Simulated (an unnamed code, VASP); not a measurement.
**Ge8Mo3W in VASP and in the unnamed code**

```xyz
12
Lattice="4.7185 0.0000 0.0000 0.0000 4.7185 0.0000 0.0000 0.0000 8.2957" Properties=species:S:1:pos:R:3 pbc="T T T"
Ge    0.0000    2.3593    5.4967
Ge    0.0000    0.0000    1.3414
Ge    2.3593    2.3593    1.3446
Ge    2.3593    0.0000    5.4967
Ge    0.0000    2.3593    2.7990
Ge    0.0000    0.0000    6.9543
Ge    2.3593    2.3593    6.9511
Ge    2.3593    0.0000    2.7990
Mo    0.0000    2.3593    0.0000
Mo    2.3593    2.3593    4.1479
Mo    2.3593    0.0000    0.0000
W     0.0000    0.0000    4.1479
```

Alike in both runs: functional PBE; k mesh 4 × 4 × 2; occupations gaussian, width 0.1 eV; no spin polarisation.

The unnamed code relaxed the structure, and its values are those at the end. VASP's run is a single point on that final structure, the one shown.

|  | VASP | unnamed code |
| --- | --- | --- |
| version | VASP 6.6.1 | unnamed code |
| potentials or method | VASP PAW PBE potentials, release 64 (Ge_d, Mo_sv, W_sv) | scalar-relativistic, plane waves, PAW |
| plane-wave cutoff (eV) | 520 | 420 |
| valence electrons in the cell | 168 | 168 |

|  | VASP | unnamed code | unnamed code less VASP |
| --- | --- | --- | --- |
| gap on the k mesh at the Fermi level (eV) | none | none | - |
| pressure (GPa) | 0.4 | 0.0 | -0.38 |

A gap of «none» marks a metal or a gap that the smearing closes.

The k mesh is coarse, so the values compare programs but aren't converged. Spin-orbit coupling is off throughout.

Cost of the runs:

- unnamed code: 109 s of wall time on 1 thread of an Intel Xeon at 2.7 GHz, started by `dft run input.yaml --threads 1 --pin off --max-ram 2560MiB --backend cpu --events-out ev --progress --plain --runs-dir out`.

Each run was timed once on a shared host, so it is rough. The unnamed code's time covers its whole relaxation, of 6 steps. The unnamed code was a development build.
